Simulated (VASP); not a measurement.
# GaP (gw) (Imm2) in VASP: notebook

GaP (gw) is run at these levels: PBEsol; tasks: single point.

Program: VASP 6.6.1. These are calculated values, not measurements. Logs are shortened: lines on timing, memory, paths and dates and some standing lists are left out, and cuts for length are marked.

**1. The cell of the first run**

It takes space group Imm2 (No. 44, orthorhombic). Conventional cell: a = 3.826 Å, b = 3.884 Å, c = 5.493 Å, α = 90.00°, β = 90.00°, γ = 90.00°. Ga (site symmetry mm2) has 4 P at 2.36 to 2.37 Å within 3.1 Å. Within 3.1 Å of P (site symmetry mm2) lie 4 Ga at 2.36 to 2.37 Å.

**2. Single point, PBEsol**

Contents of INCAR:

```
PREC = Accurate ; ENCUT = 500
EDIFF = 1E-6 ; ISMEAR = 0
SIGMA = 0.01 ; LREAL = False
LASPH = True ; NELM = 120
ALGO = Normal ; ISIF = 2
LWAVE = False ; LCHARG = False
GGA = PS ; NBANDS = 16
GGA_COMPAT = False
```

Contents of KPOINTS:

```
regular mesh
0
Gamma
  4 4 4
```

Contents of POSCAR:

```
GaP
1.0
   -0.0205754061      2.7260561090      2.7466315152
    2.7260561090     -0.0205754061      2.7466315152
    2.7054807029      2.7054807029      0.0000000000
Ga P
1 1
Direct
   -0.0010095043     -0.0010095043      0.0010095043
    0.2510095043      0.2510095043      0.2489904957
```

Potentials or basis: VASP PAW PBE potentials, release 64 (Ga_d, P).

Launch:

```
cat potpaw_PBE.64/Ga_d/POTCAR potpaw_PBE.64/P/POTCAR > POTCAR
mpirun -np 1 vasp_std > vasp.out
```

OUTCAR:

```text
PREC = Accurate
   ENCUT = 500
   EDIFF = 1E-6
   ISMEAR = 0
   LREAL = False
   LASPH = True
   NELM = 120
   ISIF = 2
   GGA = PS

 ion  position               nearest neighbor table
   1  0.999  0.999  0.001-   2 2.36   2 2.36   2 2.37   2 2.37
   2  0.251  0.251  0.249-   1 2.36   1 2.36   1 2.37   1 2.37

  LATTYP: Found a body centered orthorhombic cell.
 ALAT       =     3.8261275028
 B/A-ratio  =     1.0152101666
 C/A-ratio  =     1.4357239863

  Lattice vectors:

 A1 = (   0.0205754061,  -2.7260561090,  -2.7466315152)
 A2 = (  -0.0205754061,   2.7260561090,  -2.7466315152)
 A3 = (   2.7260561090,  -0.0205754061,   2.7466315152)

Analysis of symmetry for initial positions (statically):
=====================================================================
 Subroutine PRICEL returns:
 Original cell was already a primitive cell.

 Routine SETGRP: Setting up the symmetry group for a
 body centered orthorhombic supercell.

 Subroutine GETGRP returns: Found  4 space group operations
 (whereof  4 operations were pure point group operations)
 out of a pool of  8 trial point group operations.

The static configuration has the point symmetry C_2v.

Analysis of symmetry for dynamics (positions and initial velocities):
=====================================================================
 Subroutine PRICEL returns:
 Original cell was already a primitive cell.

 Routine SETGRP: Setting up the symmetry group for a
 body centered orthorhombic supercell.

 Subroutine GETGRP returns: Found  4 space group operations
 (whereof  4 operations were pure point group operations)
 out of a pool of  8 trial point group operations.

The dynamic configuration has the point symmetry C_2v.

 Subroutine INISYM returns: Found  4 space group operations
 (whereof  4 operations are pure point group operations),
 and found     1 'primitive' translations

----------------------------------------------------------------------------------------

                                     Primitive cell

  volume of cell :      40.8202

  direct lattice vectors                    reciprocal lattice vectors
[... 73 lines left out ...]
   ICHARG =      2    charge: 1-file 2-atom 10-const
   ISPIN  =      1    spin polarized calculation?
   LNONCOLLINEAR =      F non collinear calculations
   LSORBIT =      F    spin-orbit coupling
   LASPH  =      T    aspherical Exc in radial PAW
   ENCUT  =  500.0 eV  36.75 Ry    6.06 a.u.   7.06  7.06  6.98*2*pi/ulx,y,z
   NELM   =    120;   NELMIN=  2; NELMDL= -5     # of ELM steps
   EDIFF  = 0.1E-05   stopping-criterion for ELM
   LREAL  =      F    real-space projection
   EDIFFG = 0.1E-04   stopping-criterion for IOM
   NSW    =      0    number of steps for IOM
   IBRION =     -1    ionic relax: 0-MD 1-quasi-New 2-CG
   NFREE  =      0    steps in history (QN), initial steepest desc. (CG)
   ISIF   =      2    stress and relaxation
   ISYM   =      2    0-nonsym 1-usesym 2-fastsym
   POTIM  = 0.5000    time-step for ionic-motion
   TEBEG  =    0.0;   TEEND  =   0.0 temperature during run
   PSTRESS=    0.0 pullay stress
   NELECT =      18.0000    total number of electrons
   NUPDOWN=      -1.0000    fix difference up-down
   EMIN   =  10.00;   EMAX   =-10.00  energy-range for DOS
   EFERMI =   0.00;   METHOD = LEGACY
   ISMEAR =     0;   SIGMA  =   0.01  broadening in eV -4-tet -1-fermi 0-gaus
   EFERMI_NEDOS =   21; number of points for ismear=-14 and -15
   IALGO  =     38    algorithm
   IMIX   =      4    mixing-type and parameters
     AMIX     =   0.40;   BMIX     =  1.00
     AMIX_MAG =   1.60;   BMIX_MAG =  1.00
  volume/ion in A,a.u.               =      20.41       137.73
  Fermi-wavevector in a.u.,A,eV,Ry     =   1.246065  2.354721 21.125456  1.552677
  Thomas-Fermi vector in A             =   2.380259
   LORBIT       =      0    0 simple, 1 ext, 2 COOP (PROOUT), +10 PAW based schemes
   GGA     = PS    functional components
   LHFCALC =     F    Hartree Fock is set to
   AEXX    =    0.0000 exact exchange contribution
   IVDW    =     0    specifies the selected vdW correction
   LEPSILON=     F    determine dielectric tensor
   LRPA    =     F    only Hartree local field effects (RPA)
 non-spin polarized calculation
 Gauss-broadening in eV      SIGMA  =   0.01
  energy-cutoff  :      500.00
  volume of cell :       40.82
 maximum number of plane-waves:      1048
   NGX = 15   NGY = 15   NGZ = 13

 number of electron      18.0000013 magnetization

 Free energy of the ion-electron system (eV)
  ---------------------------------------------------
  ext. energy  EPLUGINS =         0.00000000
  ---------------------------------------------------
  free energy    TOTEN  =        -9.76906989 eV

  energy without entropy =       -9.76906989  energy(sigma->0) =       -9.76906989

 E-fermi :   4.7180     XC(G=0):  -9.9646

 val. band max:        4.6065917244   @ k =   0.0000   0.0000   0.0000
 cond. band min:       5.9955352875   @ k =   0.0000   0.0000   0.5000
 fundamental gap:      1.3889435631
 Fermi energy:         4.7180228609

 k-point     1 :       0.0000    0.0000    0.0000
  band No.  band energies     occupation
      1     -10.0457      2.00000
      2     -10.0436      2.00000
      3     -10.0430      2.00000
      4      -9.9480      2.00000
      5      -9.9470      2.00000
      6      -7.9385      2.00000
[... 319 lines left out ...]
      3      -9.9859      2.00000
      4      -9.9637      2.00000
      5      -9.9377      2.00000
      6      -4.8595      2.00000
[... 8 lines left out ...]
     15      16.4161      0.00000
     16      18.2894      0.00000

------------------------ aborting loop because EDIFF is reached ----------------------------------------

  FORCE on cell =-STRESS in cart. coord.  units (eV):
  Direction    XX          YY          ZZ          XY          YZ          ZX
  --------------------------------------------------------------------------------------
  -------------------------------------------------------------------------------------
  Total       -0.1809720     -0.1809720     -0.3305103      0.2517740      0.0000000      0.0000000
  in kB       -7.1030804     -7.1030804    -12.9723996      9.8820312      0.0000000      0.0000000
  external PRESSURE =      -9.0595201 kB  Pullay stress =       0.0000000 kB

 VOLUME and BASIS-vectors are now :
 -----------------------------------------------------------------------------
  energy-cutoff  :      500.00
  volume of cell :       40.82
      direct lattice vectors                 reciprocal lattice vectors
    -0.020575406  2.726056109  2.746631515    -0.182041165  0.182041165  0.182041165
     2.726056109 -0.020575406  2.746631515     0.182041165 -0.182041165  0.182041165
     2.705480703  2.705480703  0.000000000     0.184810041  0.184810041 -0.182041165

 POSITION                                       TOTAL-FORCE (eV/Angst)
 -----------------------------------------------------------------------------------
      2.70548      2.70548      5.48772        -0.000000     -0.000000      0.006745
      1.35274      1.35274      1.37886         0.000000      0.000000     -0.006745
 -----------------------------------------------------------------------------------
    total drift:                               -0.000000     -0.000000      0.000043

  FREE ENERGIE OF THE ION-ELECTRON SYSTEM (eV)
  ---------------------------------------------------
  free  energy   TOTEN  =        -9.7690698866 eV

  energy  without entropy=       -9.7690698866  energy(sigma->0) =       -9.76906989
```

It took 14 s on 1 thread of Intel Xeon Platinum 8259CL at 2.50GHz (Skylake/Cascade Lake), shared host; peak memory 0.15 GiB.

What came out:

```
Free energy            : -9.7691 eV
Pressure               : -0.9 GPa
Largest force          : 0.007 eV/Å
Band gap on the k mesh : 1.39 eV, indirect (least direct gap 1.59 eV)
```

Forces on the atoms (eV/Å):
```
Ga   0.000  0.000  0.007
P    0.000  0.000 -0.007
```

Stress tensor (GPa, compression positive):
```
-0.71  0.99  0.00
 0.99 -0.71  0.00
 0.00  0.00 -1.30
```

Caveat: the k points lie up to 0.50 Å⁻¹ apart; the PAW data sets were made with another functional, which shifts forces and pressure a little.

**3. Single point, PBEsol**

Contents of INCAR:

```
SYSTEM = GaP
  ALGO = Normal
  EDIFF = 1E-6
  ENCUT = 500
  GGA = PS
  GGA_COMPAT = .False.
  ISIF = 2
  ISMEAR = 0
  LASPH = .True.
  LCHARG = .False.
  LREAL = .False.
  LWAVE = .False.
  NBANDS = 16
  NELM = 120
  PREC = Accurate
  SIGMA = 0.01
```

Contents of KPOINTS:

```
k-points
0
Gamma
  4 4 4
  0 0 0
```

POSCAR is that of step 2.

Potentials or basis: VASP PAW PBE potentials, release 64 (Ga_d, P).

Launch:

```
cat potpaw_PBE.64/Ga_d/POTCAR potpaw_PBE.64/P/POTCAR > POTCAR
mpirun -np 1 vasp_std > vasp.out
```

Run time: 17 s. Hardware: 1 thread of Intel Xeon Platinum 8259CL at 2.50GHz (Skylake/Cascade Lake), shared host; peak memory 0.15 GiB.

The run converged. Its results:

```yaml
Free_energy: -9.7691 eV
Pressure: -0.9 GPa
Largest_force: 0.007 eV/Å
Band_gap_on_the_k_mesh: 1.39 eV, indirect (least direct gap 1.59 eV)
```

Forces in eV/Å, atoms in the order of the input:
```
Ga   0.000  0.000  0.007
P    0.000  0.000 -0.007
```

Stress tensor (GPa, compression positive):
```
-0.71  0.99  0.00
 0.99 -0.71  0.00
 0.00  0.00 -1.30
```

Levels at points of the mesh, in eV from the valence-band top:
```tsv
k point	band 7	band 8	band 9	band 10	band 11	band 12
(0.00, 0.00, 0.00)	-0.12	-0.11	0.00	1.59	3.63	3.74
(0.50, 0.00, 0.00)	-6.76	-1.22	-1.10	1.53	4.54	4.64
(0.50, 0.50, 0.00)	-6.90	-2.83	-2.64	1.41	1.73	10.36
(0.00, 0.00, 0.50)	-6.73	-1.24	-1.23	1.39	4.51	4.51
(0.50, 0.00, 0.50)	-6.85	-2.79	-2.79	1.41	1.60	10.35
```

Caveat: the k points lie up to 0.50 Å⁻¹ apart; the PAW data sets were made with another functional, which shifts forces and pressure a little. A k mesh can miss the band edges.
